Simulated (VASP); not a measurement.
# Al17N16 (a cell with a defect) in VASP: single point with LDA

Aim: the single point of Al17N16 (a cell with a defect) with LDA.

Everything below comes from runs of VASP 6.6.1. Logs are shortened: lines on timing, memory, paths and dates and some standing lists are left out, and cuts for length are marked.

## (1) The cell of the first run

The cell holds a defect, 33 atoms: a = 6.260 Å, b = 6.260 Å, c = 10.035 Å, α = 90.00°, β = 90.00°, γ = 120.00°.

## (2) Single point, LDA

Contents of INCAR:

```
PREC = Accurate ; ENCUT = 520
EDIFF = 1E-6 ; ISMEAR = -1
SIGMA = 0.01 ; LREAL = Auto
LASPH = T ; NELM = 120
ALGO = Normal ; ISIF = 2
LWAVE = F ; LCHARG = F
NELECT = 130.0 ; NBANDS = 88
GGA_COMPAT = F
```

Contents of KPOINTS:

```
Automatic mesh
0
Gamma
  1 1 1
  0.25 0.25 0.25
```

Contents of POSCAR:

```
Al17N16
1.0
    6.2595139128      0.0000000578      0.0000000000
   -3.1297570064      5.4208980350      0.0000000000
    0.0000000000      0.0000000000     10.0348065929
Al N
17 16
Direct
    0.3335550915      0.1685027089      0.2297550188
    0.1755494443      0.3476071693      0.5094102287
    0.3370149533      0.1692597376      0.7530025605
    0.1658457512      0.3348674729      0.9960015208
    0.3340551808      0.6706477076      0.2403563308
    0.1814677174      0.8172217088      0.5235371236
    0.3293255942      0.6578772555      0.7567965377
    0.1763101739      0.8362016558      0.9857461495
    0.8317859758      0.1671637086      0.2305148090
    0.6670281948      0.3292644932      0.5028001359
    0.8332137596      0.1692287864      0.7524132976
    0.6662197789      0.3341394734      0.9946846387
    0.8444121999      0.6945080181      0.1970569714
    0.6371018064      0.8145865738      0.5229080658
    0.8319088305      0.6619617243      0.7496376942
    0.6580322434      0.8368334924      0.9845292740
   -0.0187701871     -0.0385934800      0.3781285222
    0.3212200447      0.1540435854      0.4456228603
    0.1716286358      0.3444183788      0.1819837521
    0.3343923487      0.1733566563      0.9384480713
    0.1672589266      0.3299695922      0.6920129556
    0.3320319169      0.6644752023      0.4382827558
    0.1891557190      0.8370969941      0.1694390488
    0.3266731359      0.6590499579      0.9354683532
    0.1742309814      0.8320072673      0.7040045880
    0.8318005610      0.1532142445      0.4433666824
    0.6729711290      0.3448897503      0.1863097516
    0.8342039768      0.1739627044      0.9373597529
    0.6653052896      0.3267590692      0.6919418444
    0.8391317625      0.6742162945      0.4792876620
    0.6463636417      0.8378478189      0.1671083532
    0.8329383975      0.6710254233      0.9408142251
    0.6618946979      0.8309187478      0.7032498336
```

Potentials or basis: VASP PAW LDA potentials, release 64 (Al, N).

Started as:

```bash
> cat potpaw_LDA.64/Al/POTCAR potpaw_LDA.64/N/POTCAR > POTCAR
> mpirun -np 1 vasp_std > vasp.out
```

OUTCAR:

```text
PREC = Accurate
   ENCUT = 520
   EDIFF = 1E-6
   ISMEAR = -1
   LREAL = Auto
   LASPH = T
   NELM = 120
   ISIF = 2
   NELECT = 130.0

 ion  position               nearest neighbor table
   1  0.334  0.169  0.230-  27 1.89  19 1.89  23 1.90  18 2.17  17 2.43   4 2.96  12 2.97  13 3.03
                             8 3.04   5 3.12   9 3.12   9 3.14   5 3.14  13 3.26  10 3.28   2 3.35
   2  0.176  0.348  0.509-  21 1.83  22 1.86  18 1.95  26 1.98  17 2.47  14 2.91   6 2.92   7 3.00
                             3 3.06  11 3.06  10 3.13  10 3.14   5 3.22   6 3.34   1 3.35  14 3.36
   3  0.337  0.169  0.753-  20 1.86  29 1.88  21 1.89  25 1.89   8 2.95   6 2.99  12 3.01   4 3.05
                             2 3.06  10 3.08   7 3.08  15 3.09  11 3.11  11 3.15  15 3.17   7 3.18
   4  0.166  0.335  0.996-  24 1.86  19 1.87  20 1.88  28 1.89   1 2.96   9 2.97   7 2.97  11 3.04
                             3 3.05   5 3.05   8 3.11  16 3.11  12 3.13  12 3.13  16 3.15   8 3.16
   5  0.334  0.671  0.240-  23 1.83  31 1.85  19 1.86  22 1.99   4 3.05   8 3.10  16 3.11   9 3.11
                             1 3.12   1 3.14   9 3.15  13 3.15  13 3.17   2 3.22   6 3.27  14 3.28
   6  0.181  0.817  0.524-  25 1.82  22 1.85  30 1.92  18 1.99  17 2.38  14 2.86   7 2.87   2 2.92
                            15 2.96   3 2.99  10 3.13  10 3.15   5 3.27   2 3.34
   7  0.329  0.658  0.757-  24 1.79  25 1.86  33 1.88  21 1.89   6 2.87  14 2.88  16 2.90   8 2.92
                             4 2.97   2 3.00  11 3.08   3 3.08  15 3.13  15 3.13   3 3.18  11 3.18
   8  0.176  0.836  0.986-  23 1.84  24 1.85  20 1.89  32 1.92  13 2.79   7 2.92   3 2.95  16 3.01
                            15 3.02   1 3.04  12 3.09   5 3.10   4 3.11   4 3.16  12 3.17  16 3.25
   9  0.832  0.167  0.231-  27 1.88  31 1.90  19 1.91  26 2.14  17 2.44   4 2.97  12 2.97  13 3.02
                            16 3.05   5 3.11   1 3.12   1 3.14   5 3.15  10 3.26  13 3.28   2 3.36
  10  0.667  0.329  0.503-  30 1.88  29 1.90  26 1.94  18 1.96  15 3.06  11 3.07   3 3.08   2 3.13
                             6 3.13   2 3.14  14 3.14  14 3.14   6 3.15   9 3.26   1 3.28
  11  0.833  0.169  0.752-  28 1.86  29 1.87  33 1.90  21 1.91  16 2.95  14 3.00  12 3.02   4 3.04
                             2 3.06  10 3.07   7 3.08  15 3.09   3 3.11   3 3.15  15 3.17   7 3.18
  12  0.666  0.334  0.995-  28 1.87  20 1.89  32 1.90  27 1.92  13 2.82   1 2.97   9 2.97   3 3.01
                            11 3.02  15 3.03  16 3.09   8 3.09   4 3.13   4 3.13   8 3.17  16 3.17
  13  0.844  0.695  0.197-  31 1.88  27 1.90  23 1.90  17 2.32  16 2.78   8 2.79  12 2.82   9 3.02
                             1 3.03   5 3.15   5 3.17   1 3.26   9 3.28
  14  0.637  0.815  0.523-  33 1.81  22 1.86  30 1.92  26 2.01  17 2.37   6 2.86   7 2.88   2 2.91
                            15 2.96  11 3.00  10 3.14  10 3.14   5 3.28   2 3.36
  15  0.832  0.662  0.750-  33 1.90  29 1.91  25 1.91  32 1.92  14 2.96   6 2.96   8 3.02  16 3.02
                            12 3.03  10 3.06  11 3.09   3 3.09   7 3.13   7 3.13   3 3.17  11 3.17
  16  0.658  0.837  0.985-  31 1.83  24 1.86  28 1.89  32 1.90  13 2.78   7 2.90  11 2.95   8 3.01
                            15 3.02   9 3.05  12 3.09   5 3.11   4 3.11   4 3.15  12 3.17   8 3.25
  17  0.981  0.961  0.378-  30 1.86  26 1.97  18 1.97  13 2.32  14 2.37   6 2.38   1 2.43   9 2.44
                             2 2.47
  18  0.321  0.154  0.446-   2 1.95  10 1.96  17 1.97   6 1.99   1 2.17
  19  0.172  0.344  0.182-   5 1.86   4 1.87   1 1.89   9 1.91
  20  0.334  0.173  0.938-   3 1.86   4 1.88  12 1.89   8 1.89
  21  0.167  0.330  0.692-   2 1.83   7 1.89   3 1.89  11 1.91
  22  0.332  0.664  0.438-   6 1.85  14 1.86   2 1.86   5 1.99
[... 216 lines left out ...]
   GGA     = CA    functional components
   LHFCALC =     F    Hartree Fock is set to
   AEXX    =    0.0000 exact exchange contribution
   IVDW    =     0    specifies the selected vdW correction
   LEPSILON=     F    determine dielectric tensor
   LRPA    =     F    only Hartree local field effects (RPA)
 non-spin polarized calculation
  energy-cutoff  :      520.00
  volume of cell :      340.50
 maximum number of plane-waves:      9148
 NGX is ok and might be reduce to    48

 number of electron     129.9999999 magnetization

 Free energy of the ion-electron system (eV)
  ---------------------------------------------------
  ext. energy  EPLUGINS =         0.00000000
  ---------------------------------------------------
  free energy    TOTEN  =      -270.51917921 eV

  energy without entropy =     -270.51917921  energy(sigma->0) =     -270.51917921

 E-fermi :   9.7373     XC(G=0): -11.2903

 val. band max:        9.4811327873   @ k =   0.5000  -0.2500   0.2500
 cond. band min:      11.0404779390   @ k =   0.2500   0.2500   0.2500
 fundamental gap:      1.5593451517
 Fermi energy:         9.7373001667

 k-point     1 :       0.2500    0.2500    0.2500
  band No.  band energies     occupation
      1      -8.6423      2.00000
      2      -8.0905      2.00000
      3      -7.9243      2.00000
      4      -7.8321      2.00000
      5      -7.4272      2.00000
      6      -7.4020      2.00000
[... 469 lines left out ...]
     76      12.9039      0.00000
     77      13.0888      0.00000
 [bands above 77 left out]

------------------------ aborting loop because EDIFF is reached ----------------------------------------

  FORCE on cell =-STRESS in cart. coord.  units (eV):
  Direction    XX          YY          ZZ          XY          YZ          ZX
  --------------------------------------------------------------------------------------
  -------------------------------------------------------------------------------------
  Total      -11.6613813    -18.8384112     15.8641815     -1.4315887     -1.8819624      0.1469819
  in kB      -54.8706017    -88.6408679     74.6461468     -6.7360915     -8.8552468      0.6915976
  external PRESSURE =     -22.9551076 kB  Pullay stress =       0.0000000 kB

 VOLUME and BASIS-vectors are now :
 -----------------------------------------------------------------------------
  energy-cutoff  :      520.00
  volume of cell :      340.50
      direct lattice vectors                 reciprocal lattice vectors
     6.259513913  0.000000058  0.000000000     0.159756813  0.092235641  0.000000000
    -3.129757006  5.420898035  0.000000000    -0.000000002  0.184471279  0.000000000
     0.000000000  0.000000000 10.034806593     0.000000000  0.000000000  0.099653141

 POSITION                                       TOTAL-FORCE (eV/Angst)
 -----------------------------------------------------------------------------------
      1.56052      0.91344      2.30555         0.112528     -0.067252     -0.008046
      0.01093      1.88434      5.11183        -0.120714      0.002004     -0.003228
      1.57981      0.91754      7.55624         0.123755     -0.060604      0.042756
     -0.00994      1.81528      9.99468        -0.069320      0.103544      0.018191
     -0.00794      3.63551      2.41193         0.109705     -0.085647     -0.051490
     -1.42181      4.43008      5.25359        -0.089701      0.029957      0.032155
[... 25 lines left out ...]
      3.11364      3.63756      9.44089         0.186207     -0.152087     -0.049968
      1.54257      4.50433      7.05698        -0.197078      0.118524      0.002259
 -----------------------------------------------------------------------------------
    total drift:                               -0.003479      0.015476      0.021466

  FREE ENERGIE OF THE ION-ELECTRON SYSTEM (eV)
  ---------------------------------------------------
  free  energy   TOTEN  =      -270.5191792082 eV

  energy  without entropy=     -270.5191792082  energy(sigma->0) =     -270.51917921
```

stdout:

```text
POSCAR found type information on POSCAR AlN
 POSCAR found :  2 types and      33 ions
 scaLAPACK will be used
 LDA part: xc-table for (Slater(with rela. corr.)+CA(PZ))
 , standard interpolation
 POSCAR, INCAR and KPOINTS ok, starting setup
 FFT: planning ... GRIDC
 FFT: planning ... GRID_SOFT
 FFT: planning ... GRID
 WAVECAR not read
 entering main loop
 the old and the new charge density differ
 old charge density:   131.00000 new  130.00000
    0.340E+01
```

Wall time 7.2 min (1 thread of Intel Xeon 8481C, shared host); peak memory 0.39 GiB.

Results:

```
Free energy   : -270.5192 eV
Largest force : 0.346 eV/Å
```

Forces on the atoms (eV/Å):
```
Al   0.113 -0.067 -0.008
Al  -0.121  0.002 -0.003
Al   0.124 -0.061  0.043
Al  -0.069  0.104  0.018
Al   0.110 -0.086 -0.051
Al  -0.090  0.030  0.032
Al   0.132 -0.044  0.048
Al  -0.146  0.072  0.088
Al   0.138 -0.070  0.013
Al  -0.120  0.103  0.046
Al   0.104 -0.103  0.020
Al  -0.126  0.097 -0.010
Al   0.146 -0.053 -0.040
Al  -0.002  0.068 -0.002
Al   0.093 -0.063  0.042
Al  -0.110  0.018  0.012
Al   0.033  0.045  0.086
N   -0.056 -0.074 -0.093
N   -0.072  0.067  0.048
N    0.177 -0.103 -0.049
N   -0.181  0.147 -0.031
N    0.114 -0.076  0.185
N   -0.207  0.071 -0.267
N    0.195 -0.024 -0.010
N   -0.156  0.072 -0.105
N    0.254 -0.048  0.181
N   -0.194  0.090 -0.103
N    0.149 -0.132  0.020
N   -0.143  0.090 -0.049
N   -0.028 -0.047 -0.014
N   -0.048  0.011  0.000
N    0.186 -0.152 -0.050
N   -0.197  0.119  0.002
```

Levels at points of the mesh, in eV from the Fermi level:
```csv
k point,band 61,band 62,band 63,band 64,band 65,band 66,band 67,band 68,band 69,band 70
"(0.25, 0.25, 0.25)",-4.27,-4.20,-4.11,-3.87,-0.39,1.30,1.64,1.69,1.97,2.24
```

Caveat: the k points lie up to 0.58 Å⁻¹ apart; the cell carries a net charge on a neutralising background, which shifts energy and pressure; the cell is charged against a uniform background, so pressure and absolute levels hang on convention.
